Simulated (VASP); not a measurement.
# NiN2 (Pnnm) in VASP: single point with PBE

Aim: the single point of NiN2 with PBE.

Everything below comes from runs of VASP 6.6.1. Logs are shortened: lines on timing, memory, paths and dates and some standing lists are left out, and cuts for length are marked.

## Step 1: The cell of the first run

The structure is orthorhombic, space group Pnnm (No. 58). The conventional cell has a = 3.752 Å, b = 4.632 Å, c = 2.866 Å, α = 90.00°, β = 90.00°, γ = 90.00°. Within 2.6 Å of Ni (site symmetry 2/m) lie 6 N at 1.99 to 2.03 Å. N (site symmetry m) has 1 N at 1.27 Å within 1.7 Å.

## Step 2: Single point, PBE

INCAR reads:

```
SYSTEM = NiN2
PREC = Accurate
ENCUT = 600
EDIFF = 1E-6
ISMEAR = 0
SIGMA = 0.1
LREAL = .False.
LASPH = .True.
NELM = 120
ALGO = Normal
ISIF = 2
LWAVE = .False.
LCHARG = .False.
GGA = PE
NBANDS = 37
GGA_COMPAT = .False.
```

KPOINTS reads:

```
Automatic mesh
0
Gamma
  4 4 6
  0 0 0
```

POSCAR reads:

```
NiN2
1.0
    3.7521231753      0.0000000000      0.0000000000
    0.0000000000      4.6318035590      0.0000000000
    0.0000000000      0.0000000000      2.8657805175
Ni N
2 4
Direct
    0.5000000000      0.5000000000      0.5000000000
    0.0000000000      0.0000000000      0.0000000000
    0.3674578402      0.9154561392      0.5000000000
    0.8674578402      0.5845438608      0.0000000000
    0.6325421598      0.0845438608      0.5000000000
    0.1325421598      0.4154561392      0.0000000000
```

Potentials or basis: VASP PAW PBE potentials, release 64 (Ni_sv_GW, N).

Launch:

```bash
$ cat potpaw_PBE.64/Ni_sv_GW/POTCAR potpaw_PBE.64/N/POTCAR > POTCAR
$ mpirun -np 1 vasp_std > vasp.out
```

OUTCAR:

```text
SYSTEM = NiN2
   PREC = Accurate
   ENCUT = 600
   EDIFF = 1E-6
   ISMEAR = 0
   LREAL = .False.
   LASPH = .True.
   NELM = 120
   ISIF = 2
   GGA = PE

 ion  position               nearest neighbor table
   1  0.500  0.500  0.500-   3 1.99   5 1.99   4 2.03   6 2.03   4 2.03   6 2.03
   2  0.000  0.000  0.000-   4 1.99   6 1.99   5 2.03   3 2.03   3 2.03   5 2.03
   3  0.367  0.915  0.500-   5 1.27   1 1.99   2 2.03   2 2.03
   4  0.867  0.585  0.000-   6 1.27   2 1.99   1 2.03   1 2.03
   5  0.633  0.085  0.500-   3 1.27   1 1.99   2 2.03   2 2.03
   6  0.133  0.415  0.000-   4 1.27   2 1.99   1 2.03   1 2.03

  LATTYP: Found a simple orthorhombic cell.
 ALAT       =     2.8657805175
 B/A-ratio  =     1.3092849059
 C/A-ratio  =     1.6162450441

  Lattice vectors:

 A1 = (   0.0000000000,   0.0000000000,   2.8657805175)
 A2 = (   3.7521231753,   0.0000000000,   0.0000000000)
 A3 = (   0.0000000000,   4.6318035590,   0.0000000000)

Analysis of symmetry for initial positions (statically):
=====================================================================
 Subroutine PRICEL returns:
 Original cell was already a primitive cell.

 Routine SETGRP: Setting up the symmetry group for a
 simple orthorhombic supercell.

 Subroutine GETGRP returns: Found  8 space group operations
 (whereof  4 operations were pure point group operations)
 out of a pool of  8 trial point group operations.

The static configuration has the point symmetry C_2h.
 The point group associated with its full space group is D_2h.

Analysis of symmetry for dynamics (positions and initial velocities):
=====================================================================
 Subroutine PRICEL returns:
 Original cell was already a primitive cell.

 Routine SETGRP: Setting up the symmetry group for a
 simple orthorhombic supercell.

 Subroutine GETGRP returns: Found  8 space group operations
 (whereof  4 operations were pure point group operations)
 out of a pool of  8 trial point group operations.

The dynamic configuration has the point symmetry C_2h.
 The point group associated with its full space group is D_2h.

 Subroutine INISYM returns: Found  8 space group operations
 (whereof  4 operations are pure point group operations),
 and found     1 'primitive' translations

----------------------------------------------------------------------------------------

                                     Primitive cell

  volume of cell :      49.8047

  direct lattice vectors                    reciprocal lattice vectors
[... 101 lines left out ...]
   ISIF   =      2    stress and relaxation
   ISYM   =      2    0-nonsym 1-usesym 2-fastsym
   POTIM  = 0.5000    time-step for ionic-motion
   TEBEG  =    0.0;   TEEND  =   0.0 temperature during run
   PSTRESS=    0.0 pullay stress
   NELECT =      56.0000    total number of electrons
   NUPDOWN=      -1.0000    fix difference up-down
   EMIN   =  10.00;   EMAX   =-10.00  energy-range for DOS
   EFERMI =   0.00;   METHOD = LEGACY
   ISMEAR =     0;   SIGMA  =   0.10  broadening in eV -4-tet -1-fermi 0-gaus
   EFERMI_NEDOS =   21; number of points for ismear=-14 and -15
   IALGO  =     38    algorithm
   IMIX   =      4    mixing-type and parameters
     AMIX     =   0.40;   BMIX     =  1.00
     AMIX_MAG =   1.60;   BMIX_MAG =  1.00
  volume/ion in A,a.u.               =       8.30        56.02
  Fermi-wavevector in a.u.,A,eV,Ry     =   1.702345  3.216965 39.429369  2.897977
  Thomas-Fermi vector in A             =   2.782131
   LORBIT       =      0    0 simple, 1 ext, 2 COOP (PROOUT), +10 PAW based schemes
   GGA     = PE    functional components
   LHFCALC =     F    Hartree Fock is set to
   AEXX    =    0.0000 exact exchange contribution
   IVDW    =     0    specifies the selected vdW correction
   LEPSILON=     F    determine dielectric tensor
   LRPA    =     F    only Hartree local field effects (RPA)
 non-spin polarized calculation
 Gauss-broadening in eV      SIGMA  =   0.10
  energy-cutoff  :      600.00
  volume of cell :       49.80
 maximum number of plane-waves:      1682
 NGX is ok and might be reduce to    30
   NGX = 15   NGY = 19   NGZ = 11

 number of electron      55.9999963 magnetization

 Free energy of the ion-electron system (eV)
  ---------------------------------------------------
  ext. energy  EPLUGINS =         0.00000000
  ---------------------------------------------------
  free energy    TOTEN  =       -44.65228691 eV

  energy without entropy =      -44.64093595  energy(sigma->0) =      -44.64661143

 E-fermi :   7.3378     XC(G=0): -12.8711

 val. band max:        7.3014074845   @ k =   0.2500   0.2500   0.3333
 cond. band min:       7.3739588589   @ k =   0.2500   0.2500   0.3333
 fundamental gap:      0.0725513744
 Fermi energy:         7.3377501235

 k-point     1 :       0.0000    0.0000    0.0000
  band No.  band energies     occupation
      1     -96.4943      2.00000
      2     -96.4927      2.00000
      3     -56.9853      2.00000
      4     -56.9817      2.00000
      5     -56.8900      2.00000
      6     -56.8888      2.00000
[... 949 lines left out ...]
     36      18.6237      0.00000
     37      19.6117      0.00000

 [... further k-points ...]

------------------------ aborting loop because EDIFF is reached ----------------------------------------

  FORCE on cell =-STRESS in cart. coord.  units (eV):
  Direction    XX          YY          ZZ          XY          YZ          ZX
  --------------------------------------------------------------------------------------
  -------------------------------------------------------------------------------------
  Total       -0.6027973     -0.7956063     -0.8561797      0.0000000      0.0000000      0.0000000
  in kB      -19.3915162    -25.5940295    -27.5426258      0.0000000      0.0000000      0.0000000
  external PRESSURE =     -24.1760572 kB  Pullay stress =       0.0000000 kB

 VOLUME and BASIS-vectors are now :
 -----------------------------------------------------------------------------
  energy-cutoff  :      600.00
  volume of cell :       49.80
      direct lattice vectors                 reciprocal lattice vectors
     3.752123175  0.000000000  0.000000000     0.266515771  0.000000000  0.000000000
     0.000000000  4.631803559  0.000000000     0.000000000  0.215898621  0.000000000
     0.000000000  0.000000000  2.865780518     0.000000000  0.000000000  0.348945076

 POSITION                                       TOTAL-FORCE (eV/Angst)
 -----------------------------------------------------------------------------------
      1.87606      2.31590      1.43289         0.000000      0.000000      0.000000
      0.00000      0.00000      0.00000         0.000000      0.000000      0.000000
      1.37875      4.24021      1.43289        -0.132809     -0.088465     -0.000000
      3.25481      2.70749      0.00000        -0.132809      0.088465      0.000000
      2.37338      0.39159      1.43289         0.132809      0.088465      0.000000
      0.49731      1.92431      0.00000         0.132809     -0.088465      0.000000
 -----------------------------------------------------------------------------------
    total drift:                                0.000000      0.000000      0.000000

  FREE ENERGIE OF THE ION-ELECTRON SYSTEM (eV)
  ---------------------------------------------------
  free  energy   TOTEN  =       -44.6522869056 eV

  energy  without entropy=      -44.6409359515  energy(sigma->0) =      -44.64661143
```

OSZICAR:

```text
N       E                     dE             d eps       ncg     rms          rms(c)
DAV:   1     0.815082869696E+03    0.81508E+03   -0.33613E+04  4662   0.494E+03
DAV:   2     0.258446983904E+02   -0.78924E+03   -0.75898E+03  4840   0.138E+03
DAV:   3    -0.642557763919E+02   -0.90100E+02   -0.87551E+02  5320   0.488E+02
DAV:   4    -0.679493210136E+02   -0.36935E+01   -0.36679E+01  5216   0.747E+01
DAV:   5    -0.680380098358E+02   -0.88689E-01   -0.88030E-01  4808   0.992E+00    0.429E+01
DAV:   6    -0.993475682512E+02   -0.31310E+02   -0.28764E+02  4208   0.901E+02    0.525E+01
DAV:   7    -0.454990236048E+02    0.53849E+02   -0.12518E+02  4424   0.716E+02    0.147E+01
DAV:   8    -0.447115426616E+02    0.78748E+00   -0.20251E+01  5048   0.139E+02    0.522E+00
DAV:   9    -0.453416077629E+02   -0.63007E+00   -0.55708E+00  4507   0.961E+01    0.884E+00
DAV:  10    -0.446658720258E+02    0.67574E+00   -0.38617E+00  4176   0.844E+01    0.165E+00
DAV:  11    -0.446540877542E+02    0.11784E-01   -0.15143E-01  5302   0.109E+01    0.390E-01
DAV:  12    -0.446561587973E+02   -0.20710E-02   -0.27557E-02  4736   0.646E+00    0.695E-01
DAV:  13    -0.446522842932E+02    0.38745E-02   -0.15424E-02  4752   0.507E+00    0.546E-02
DAV:  14    -0.446523009725E+02   -0.16679E-04   -0.78764E-04  4736   0.269E-01    0.532E-02
DAV:  15    -0.446522866022E+02    0.14370E-04   -0.60016E-05  4568   0.352E-01    0.104E-02
DAV:  16    -0.446522869056E+02   -0.30337E-06   -0.18873E-06  1960   0.534E-02
   1 F= -.44652287E+02 E0= -.44646611E+02  d E =-.113510E-01
```

stdout:

```text
POSCAR found type information on POSCAR NiN
 POSCAR found :  2 types and       6 ions
 scaLAPACK will be used
 LDA part: xc-table for (Slater+PW92), standard interpolation
 POSCAR, INCAR and KPOINTS ok, starting setup
 FFT: planning ... GRIDC
 FFT: planning ... GRID_SOFT
 FFT: planning ... GRID
 WAVECAR not read
 entering main loop
```

Run time: 73 s. Hardware: 1 thread of Intel Xeon 6975P-C (Granite Rapids), shared host; peak memory 0.22 GiB.

What came out:

```yaml
Free_energy: -44.6523 eV
Pressure: -2.4 GPa
Largest_force: 0.160 eV/Å
Band_gap_on_the_k_mesh: zero (bands 28 and 29 overlap by 0.20 eV)
```

Forces on the atoms (eV/Å):
```
Ni   0.000  0.000  0.000
Ni   0.000  0.000  0.000
N   -0.133 -0.088  0.000
N   -0.133  0.088  0.000
N    0.133  0.088  0.000
N    0.133 -0.088  0.000
```

Stress tensor (GPa, compression positive):
```
-1.94  0.00  0.00
 0.00 -2.56  0.00
 0.00  0.00 -2.75
```

Levels at points of the mesh, in eV from the Fermi level:
| k point | band 24 | band 25 | band 26 | band 27 | band 28 | band 29 | band 30 | band 31 | band 32 | band 33 |
| --- | --- | --- | --- | --- | --- | --- | --- | --- | --- | --- |
| (0.00, 0.00, 0.00) | -2.27 | -2.04 | -1.88 | -1.85 | -1.75 | 0.88 | 3.68 | 3.84 | 4.15 | 8.35 |
| (0.50, 0.00, 0.00) | -2.12 | -1.74 | -1.74 | -0.36 | -0.36 | 1.69 | 1.69 | 2.28 | 2.28 | 7.52 |
| (0.00, 0.50, 0.00) | -2.10 | -1.59 | -1.59 | -1.02 | -1.02 | 0.85 | 0.85 | 3.52 | 3.52 | 7.74 |
| (0.50, 0.50, 0.00) | -1.84 | -0.19 | -0.19 | 0.06 | 0.06 | 0.29 | 0.29 | 1.24 | 1.24 | 8.19 |
| (0.00, 0.00, 0.50) | -2.12 | -1.33 | -1.33 | -0.22 | -0.22 | 0.21 | 0.21 | 1.49 | 1.49 | 9.27 |
| (0.50, 0.00, 0.50) | -2.34 | -1.88 | -1.88 | -1.08 | -1.08 | 1.10 | 1.10 | 3.80 | 3.80 | 10.05 |
| (0.00, 0.50, 0.50) | -1.32 | -1.30 | -1.30 | -0.39 | -0.39 | -0.14 | -0.14 | 0.22 | 0.22 | 10.28 |
| (0.50, 0.50, 0.50) | -2.07 | -1.45 | -1.45 | -1.23 | -1.23 | 1.47 | 1.47 | 2.75 | 2.75 | 8.28 |

Caveat: the k points lie up to 0.42 Å⁻¹ apart; the run has no spin polarisation.
